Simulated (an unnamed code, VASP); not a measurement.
One calculation of InGaTe3, two programs

```
In Ga Te
1.0
     3.35249    1.93556    4.87488
    -3.35249    1.93556    4.87488
     0.00000   -3.87112    4.87488
In Ga Te
1 1 3
Direct
  0.50000 0.50000 0.50000
  0.00000 0.00000 0.00000
  0.50000 0.50000 0.00000
  0.00000 0.50000 0.50000
  0.50000 0.00000 0.50000
```

Alike in both runs: functional PBE; k mesh 6 × 6 × 6; occupations gaussian, width 0.1 eV; no spin polarisation.

The unnamed code relaxed the structure, and its values are those at the end. VASP's run is a single point on that final structure, the one shown.

|  | VASP | unnamed code |
| --- | --- | --- |
| version | VASP 6.6.1 | unnamed code |
| potentials or method | VASP PAW PBE potentials, release 64 (In_d, Ga_d, Te) | scalar-relativistic, plane waves, PAW |
| plane-wave cutoff (eV) | 520 | 420 |
| valence electrons in the cell | 44 | 74 |

```tsv
	VASP	unnamed code	unnamed code less VASP
gap on the k mesh at the Fermi level (eV)	none	none	-
pressure (GPa)	0.0	0.0	+0.02
```

A gap of «none» marks a metal or a gap that the smearing closes. VASP's potentials hold 44 valence electrons a cell and the unnamed code's 74, so a difference there can come from the potentials and not from the codes.

Spin-orbit coupling is off throughout.

Run times:

- unnamed code: 38 s of wall time on 1 thread of an AMD EPYC 9R45 (Zen 5), started by `dft run input.yaml --threads 1 --pin off --max-ram 2560MiB --backend cpu --events-out ev --progress --plain --runs-dir out`.

Each time is that of a single run on a host shared with other jobs, which can slow it. The unnamed code's time covers its whole relaxation, of 6 steps. The unnamed code was a development build. These times show the scale of the cost.
